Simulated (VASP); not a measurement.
# Cd (P6_3/mmc) in VASP: a series of runs

The runs below take Cd through single point, relaxation of volume and atoms at fixed shape, with LDA.

All numbers are computed with VASP 6.6.1; they aren't measurements. Logs are shortened: lines on timing, memory, paths and dates and some standing lists are left out, and cuts for length are marked.

## 1. The cell of the first run

Symmetry: P6_3/mmc, No. 194, hexagonal system. Conventional cell: a = 2.910 Å, b = 2.910 Å, c = 5.488 Å, α = 90.00°, β = 90.00°, γ = 120.00°. Cd (site symmetry -6m2) has 12 Cd at 2.91 to 3.22 Å within 3.8 Å.

## 2. Single point, LDA

Contents of INCAR:

```
PREC = Accurate
ENCUT = 500
EDIFF = 1E-6
ISMEAR = -1
SIGMA = 0.1
LREAL = False
LASPH = True
NELM = 120
ALGO = Normal
ISIF = 2
LWAVE = False
LCHARG = False
NBANDS = 19
GGA_COMPAT = False
```

Contents of KPOINTS:

```
Automatic mesh
0
Gamma
  9 9 4
```

Contents of POSCAR:

```
Cd
1.0
    2.9100905945      0.0000000000      0.0000000000
   -1.4550452973      2.5202123822      0.0000000000
    0.0000000000      0.0000000000      5.4879436592
Cd
2
Direct
    0.3333333333      0.6666666667      0.2500000000
    0.6666666667      0.3333333333      0.7500000000
```

Potentials or basis: VASP PAW LDA potentials, release 64 (Cd).

Command:

```
$ cat potpaw_LDA.64/Cd/POTCAR > POTCAR
$ mpirun -np 1 vasp_std > vasp.out
```

OUTCAR:

```text
PREC = Accurate
   ENCUT = 500
   EDIFF = 1E-6
   ISMEAR = -1
   LREAL = False
   LASPH = True
   NELM = 120
   ISIF = 2

 ion  position               nearest neighbor table
   1  0.333  0.667  0.250-   2 3.22   2 3.22   2 3.22   2 3.22   2 3.22   2 3.22
   2  0.667  0.333  0.750-   1 3.22   1 3.22   1 3.22   1 3.22   1 3.22   1 3.22

  LATTYP: Found a hexagonal cell.
 ALAT       =     2.9100905945
 C/A-ratio  =     1.8858325818

  Lattice vectors:

 A1 = (   2.9100905945,   0.0000000000,   0.0000000000)
 A2 = (  -1.4550452973,   2.5202123822,   0.0000000000)
 A3 = (   0.0000000000,   0.0000000000,   5.4879436592)

Analysis of symmetry for initial positions (statically):
=====================================================================
 Subroutine PRICEL returns:
 Original cell was already a primitive cell.

 Routine SETGRP: Setting up the symmetry group for a
 hexagonal supercell.

 Subroutine GETGRP returns: Found 24 space group operations
 (whereof 12 operations were pure point group operations)
 out of a pool of 24 trial point group operations.

The static configuration has the point symmetry D_3d.
 The point group associated with its full space group is D_6h.

Analysis of symmetry for dynamics (positions and initial velocities):
=====================================================================
 Subroutine PRICEL returns:
 Original cell was already a primitive cell.

 Routine SETGRP: Setting up the symmetry group for a
 hexagonal supercell.

 Subroutine GETGRP returns: Found 24 space group operations
 (whereof 12 operations were pure point group operations)
 out of a pool of 24 trial point group operations.

The dynamic configuration has the point symmetry D_3d.
 The point group associated with its full space group is D_6h.

 Subroutine INISYM returns: Found 24 space group operations
 (whereof 12 operations are pure point group operations),
 and found     1 'primitive' translations

----------------------------------------------------------------------------------------

                                     Primitive cell

  volume of cell :      40.2488

[... 72 lines left out ...]
   total plane-waves  NPLWV =  23040
   dimension x,y,z NGX =    24 NGY =   24 NGZ =   40
   dimension x,y,z NGXF=    48 NGYF=   48 NGZF=   80
   ions per type =               2
   NGX,Y,Z   is equivalent  to a cutoff of  13.71, 13.71, 12.12 a.u.
   NGXF,Y,Z  is equivalent  to a cutoff of  27.42, 27.42, 24.23 a.u.
 SYSTEM =  unknown system
   PREC   = accura    normal or accurate (medium, high low for compatibility)
   ISTART =      0    job   : 0-new  1-cont  2-samecut
   ICHARG =      2    charge: 1-file 2-atom 10-const
   ISPIN  =      1    spin polarized calculation?
   LNONCOLLINEAR =      F non collinear calculations
   LSORBIT =      F    spin-orbit coupling
   LASPH  =      T    aspherical Exc in radial PAW
   ENCUT  =  500.0 eV  36.75 Ry    6.06 a.u.   5.31  5.31 10.01*2*pi/ulx,y,z
   NELM   =    120;   NELMIN=  2; NELMDL= -5     # of ELM steps
   EDIFF  = 0.1E-05   stopping-criterion for ELM
   LREAL  =      F    real-space projection
[... 7 lines left out ...]
   TEBEG  =    0.0;   TEEND  =   0.0 temperature during run
   PSTRESS=    0.0 pullay stress
   NELECT =      24.0000    total number of electrons
   NUPDOWN=      -1.0000    fix difference up-down
   EMIN   =  10.00;   EMAX   =-10.00  energy-range for DOS
   EFERMI =   0.00;   METHOD = LEGACY
   ISMEAR =    -1;   SIGMA  =   0.10  broadening in eV -4-tet -1-fermi 0-gaus
   EFERMI_NEDOS =   21; number of points for ismear=-14 and -15
   IALGO  =     38    algorithm
   IMIX   =      4    mixing-type and parameters
     AMIX     =   0.40;   BMIX     =  1.00
     AMIX_MAG =   1.60;   BMIX_MAG =  1.00
  volume/ion in A,a.u.               =      20.12       135.81
  Fermi-wavevector in a.u.,A,eV,Ry     =   1.377931  2.603912 25.833299  1.898694
  Thomas-Fermi vector in A             =   2.503039
   LORBIT       =      0    0 simple, 1 ext, 2 COOP (PROOUT), +10 PAW based schemes
   GGA     = CA    functional components
   LHFCALC =     F    Hartree Fock is set to
   AEXX    =    0.0000 exact exchange contribution
   IVDW    =     0    specifies the selected vdW correction
   LEPSILON=     F    determine dielectric tensor
   LRPA    =     F    only Hartree local field effects (RPA)
 non-spin polarized calculation
  energy-cutoff  :      500.00
  volume of cell :       40.25
 maximum number of plane-waves:      1041
 NGX is ok and might be reduce to    24

 number of electron      23.9999998 magnetization

 Free energy of the ion-electron system (eV)
  ---------------------------------------------------
  ext. energy  EPLUGINS =         0.00000000
  ---------------------------------------------------
  free energy    TOTEN  =        -3.01754372 eV

  energy without entropy =       -2.98495795  energy(sigma->0) =       -3.00125083

 E-fermi :   3.4984     XC(G=0): -11.7458

 val. band max:        3.3891872134   @ k =   0.3333   0.1111   0.0000
 cond. band min:       3.5151251658   @ k =   0.3333   0.2222   0.2500
 fundamental gap:      0.1259379524
 Fermi energy:         3.4984289767

 k-point     1 :       0.0000    0.0000    0.0000
  band No.  band energies     occupation
      1      -6.9180      2.00000
      2      -6.6305      2.00000
      3      -6.1398      2.00000
      4      -6.1398      2.00000
      5      -6.0912      2.00000
      6      -6.0788      2.00000
[... 505 lines left out ...]
      6      -5.9599      2.00000
[... 11 lines left out ...]
     18      11.4905      0.00000
     19      12.8683      0.00000

 [... further k-points ...]

------------------------ aborting loop because EDIFF is reached ----------------------------------------

  FORCE on cell =-STRESS in cart. coord.  units (eV):
  Direction    XX          YY          ZZ          XY          YZ          ZX
  --------------------------------------------------------------------------------------
  -------------------------------------------------------------------------------------
  Total        0.1021950      0.1021950      0.2845427     -0.0000000      0.0000000      0.0000000
  in kB        4.0680581      4.0680581     11.3267363     -0.0000000      0.0000000      0.0000000
  external PRESSURE =       6.4876175 kB  Pullay stress =       0.0000000 kB

 VOLUME and BASIS-vectors are now :
 -----------------------------------------------------------------------------
  energy-cutoff  :      500.00
  volume of cell :       40.25
      direct lattice vectors                 reciprocal lattice vectors
     2.910090595  0.000000000  0.000000000     0.343631914  0.198395978  0.000000000
    -1.455045297  2.520212382  0.000000000     0.000000000  0.396791956  0.000000000
     0.000000000  0.000000000  5.487943659     0.000000000  0.000000000  0.182217614

 POSITION                                       TOTAL-FORCE (eV/Angst)
 -----------------------------------------------------------------------------------
     -0.00000      1.68014      1.37199        -0.000000     -0.000000      0.000000
      1.45505      0.84007      4.11596         0.000000      0.000000      0.000000
 -----------------------------------------------------------------------------------
    total drift:                               -0.000000      0.000000      0.000000

  FREE ENERGIE OF THE ION-ELECTRON SYSTEM (eV)
  ---------------------------------------------------
  free  energy   TOTEN  =        -3.0175437164 eV

  energy  without entropy=       -2.9849579460  energy(sigma->0) =       -3.00125083
```

Wall time 33 s (1 thread of AMD EPYC 7R13, shared host); peak memory 0.15 GiB.

What came out:

```yaml
Free_energy: -3.0175 eV
Pressure: 0.6 GPa
Band_gap_on_the_k_mesh: zero (bands 12 and 13 overlap by 4.06 eV)
```

## 3. Single point, LDA

Changes to INCAR since step 2:

```diff
@@ -12,3 +12,3 @@
 LCHARG = False
-NBANDS = 19
+NBANDS = 32
 GGA_COMPAT = False
```

Contents of KPOINTS:

```
Automatic mesh
0
Gamma
  8 8 3
```

Contents of POSCAR:

```
Cd
1.0
    3.0031429289      0.0000000000      0.0000000000
   -1.5015714644      2.6007980676      0.0000000000
    0.0000000000      0.0000000000     10.1274840306
Cd
4
Direct
    0.0000000000      0.0000000000      0.0000000000
    0.3333333333      0.6666666667      0.2500000000
    0.0000000000      0.0000000000      0.5000000000
    0.6666666667      0.3333333333      0.7500000000
```

Potentials or basis: VASP PAW LDA potentials, release 64 (Cd).

Command:

```
$ cat potpaw_LDA.64/Cd/POTCAR > POTCAR
$ mpirun -np 1 vasp_std > vasp.out
```

Wall time 68 s (1 thread of AMD EPYC 7R13, shared host); peak memory 0.18 GiB.

It converged, with:

```
Free energy            : -6.0758 eV
Pressure               : 0.7 GPa
Band gap on the k mesh : zero (bands 24 and 25 overlap by 3.45 eV)
```

Stress tensor (GPa, compression positive):
```
 1.55  0.00  0.00
 0.00  1.55  0.00
 0.00  0.00 -1.12
```

Levels at points of the mesh, in eV from the Fermi level:
| k point | band 22 | band 23 | band 24 | band 25 | band 26 | band 27 |
| --- | --- | --- | --- | --- | --- | --- |
| (0.00, 0.00, 0.00) | -7.87 | -7.86 | -3.09 | -1.79 | 5.88 | 5.88 |
| (0.50, 0.00, 0.00) | -2.73 | -2.02 | -1.95 | -0.41 | -0.30 | 2.96 |

## 4. Relaxation of volume and atoms at fixed shape, LDA

This run uses another cell than the first one, of 21.59 Å³/atom.

Contents of INCAR:

```
SYSTEM = Cd
  PREC = Accurate
  ENCUT = 500
  EDIFF = 1E-7
  ISMEAR = -1
  SIGMA = 0.1
  LREAL = .False.
  LASPH = .True.
  NELM = 120
  ALGO = Normal
  ISIF = 8
  LWAVE = .False.
  LCHARG = .False.
  IBRION = 2
  NSW = 80
  EDIFFG = -0.03
  GGA_COMPAT = .False.
  NELMIN = 4
```

Contents of KPOINTS:

```
Automatic mesh
0
Gamma
  9 9 4
  0 0 0
```

Contents of POSCAR:

```
Cd
1.0
    2.9788700000      0.0000000000      0.0000000000
   -1.4894350000      2.5797770000      0.0000000000
    0.0000000000      0.0000000000      5.6176500000
Cd
2
Direct
    0.3333333333      0.6666666667      0.2500000000
    0.6666666667      0.3333333333      0.7500000000
```

Command:

```
$ cat potpaw_LDA.64/Cd/POTCAR > POTCAR
$ mpirun -np 1 vasp_std > vasp.out
```

It took 70 s on 1 thread of AMD EPYC 7R13, shared host; peak memory 0.16 GiB.

The run converged. Its results:

| Quantity | Value |
| --- | --- |
| Free energy | -3.0184 eV |
| Relaxed volume | 20.31 Å³/atom |
| Relaxed cell | a = 2.919 Å, b = 2.919 Å, c = 5.505 Å, α = 90.00°, β = 90.00°, γ = 120.00° |
| Space group after relaxing (to 0.1 Å) | P6_3/mmc (No. 194) |
| Energy gained by relaxing | 14.6 meV/atom |
| Ionic steps | 3 |
| Pressure after relaxing | 0.0 GPa |
| Band gap on the k mesh | zero (bands 12 and 13 overlap by 4.07 eV) |

Stress tensor (GPa, compression positive):
```
-0.31  0.00  0.00
 0.00 -0.31  0.00
 0.00  0.00  0.63
```

The path:
| step | energy change (eV) | largest force (eV/Å) | pressure (GPa) | volume (Å³) |
| --- | --- | --- | --- | --- |
| 1 | 0.0000 | 0.0000 | -3.44 | 43.17 |
| 2 | -0.0288 | 0.0000 | 0.48 | 40.34 |
| 3 | -0.0293 | 0.0000 | 0.00 | 40.62 |

Final structure:
```xyz
2
Lattice="2.9190 0.0000 0.0000 -1.4595 2.5279 0.0000 0.0000 0.0000 5.5048" Properties=species:S:1:pos:R:3 pbc="T T T"
Cd    0.0000    1.6853    1.3762
Cd    1.4595    0.8426    4.1286
```

Levels at points of the mesh, in eV from the Fermi level:
| k point | band 8 | band 9 | band 10 | band 11 | band 12 | band 13 | band 14 | band 15 | band 16 |
| --- | --- | --- | --- | --- | --- | --- | --- | --- | --- |
| (0.00, 0.00, 0.00) | -9.00 | -9.00 | -8.70 | -8.70 | -3.55 | -3.25 | 10.65 | 14.58 | 15.21 |
| (0.00, 0.00, 0.50) | -8.83 | -8.83 | -8.83 | -7.96 | -7.96 | 3.65 | 3.65 | 14.90 | 14.90 |

## 5. Relaxation of volume and atoms at fixed shape, LDA

Contents of INCAR:

```
ALGO = Normal
EDIFF = 1E-7
EDIFFG = -0.03
ENCUT = 500
GGA_COMPAT = False
IBRION = 2
ISIF = 8
ISMEAR = -1
LASPH = True
LCHARG = False
LREAL = False
LWAVE = False
NELM = 120
NELMIN = 4
NSW = 80
PREC = Accurate
SIGMA = 0.1
```

Contents of KPOINTS:

```
k-points
0
Gamma
  8 8 3
```

Contents of POSCAR:

```
Cd
1.0
    3.0930680000      0.0000000000      0.0000000000
   -1.5465340000      2.6786750000      0.0000000000
    0.0000000000      0.0000000000     10.4307370000
Cd
4
Direct
    0.0000000000      0.0000000000      0.0000000000
    0.3333333333      0.6666666667      0.2500000000
    0.0000000000      0.0000000000      0.5000000000
    0.6666666667      0.3333333333      0.7500000000
```

Command:

```
$ cat potpaw_LDA.64/Cd/POTCAR > POTCAR
$ mpirun -np 1 vasp_std > vasp.out
```

Wall time 2.5 min (1 thread of AMD EPYC 7R13, shared host); peak memory 0.19 GiB.

The run converged. Its results:

```yaml
Free_energy: -6.0776 eV
Relaxed_volume: 19.95 Å³/atom
Relaxed_cell: a = 3.012 Å, b = 3.012 Å, c = 10.157 Å, α = 90.00°, β = 90.00°, γ = 120.00°
Space_group_after_relaxing_to_0.1_Å: P6_3/mmc (No. 194)
Energy_gained_by_relaxing: 25.4 meV/atom
Ionic_steps: 3
Pressure_after_relaxing: 0.0 GPa
Band_gap_on_the_k_mesh: zero (bands 24 and 25 overlap by 3.46 eV)
```

Stress tensor (GPa, compression positive):
```
 0.87  0.00  0.00
 0.00  0.87  0.00
 0.00  0.00 -1.74
```

Step by step:
```csv
step,energy change (eV),largest force (eV/Å),pressure (GPa),volume (Å³)
1,0.0000,0.0000,-4.50,86.42
2,-0.0999,0.0000,0.70,79.06
3,-0.1015,0.0000,0.00,79.81
```

Final structure:
```
CELL_PARAMETERS angstrom
3.01204 0.00000 0.00000
-1.50602 2.60850 0.00000
0.00000 0.00000 10.15749
ATOMIC_POSITIONS crystal
Cd 0.00000 0.00000 0.00000
Cd 0.33333 0.66667 0.25000
Cd 0.00000 0.00000 0.50000
Cd 0.66667 0.33333 0.75000
```

Levels at points of the mesh, in eV from the Fermi level:
| k point | band 22 | band 23 | band 24 | band 25 | band 26 | band 27 |
| --- | --- | --- | --- | --- | --- | --- |
| (0.00, 0.00, 0.00) | -7.80 | -7.80 | -3.04 | -1.79 | 5.85 | 5.85 |
| (0.50, 0.00, 0.00) | -2.71 | -1.98 | -1.92 | -0.42 | -0.31 | 2.94 |

## 6. The runs side by side

```csv
task,cell,k mesh,gap on the mesh (eV),pressure (GPa),relaxed volume (Å³/atom)
single point,"a = 2.910, b = 2.910, c = 5.488 Å, angles 90.0, 90.0, 120.0°, 2 atoms, atomic positions A",9 × 9 × 4,none,0.6,-
single point,"a = 3.003, b = 3.003, c = 10.127 Å, angles 90.0, 90.0, 120.0°, 4 atoms, atomic positions B",8 × 8 × 3,none,0.7,-
relaxation of volume and atoms at fixed shape,"relaxed from a = 2.979, b = 2.979, c = 5.618 Å, angles 90.0, 90.0, 120.0°, 2 atoms, atomic positions A",9 × 9 × 4,none,0.0,20.31
relaxation of volume and atoms at fixed shape,"relaxed from a = 3.093, b = 3.093, c = 10.431 Å, angles 90.0, 90.0, 120.0°, 4 atoms, atomic positions B",8 × 8 × 3,none,0.0,19.95
```

Alike in all rows: level LDA; potentials or basis VASP PAW LDA potentials, release 64 (Cd); no spin polarisation; cutoff (eV) 500; smearing fermi-dirac 0.1 eV.

Total energies depend on the potentials used, so only differences within one code and one set of settings carry meaning.

The gap in the log of VASP goes by the Fermi energy; the results here count the filled bands.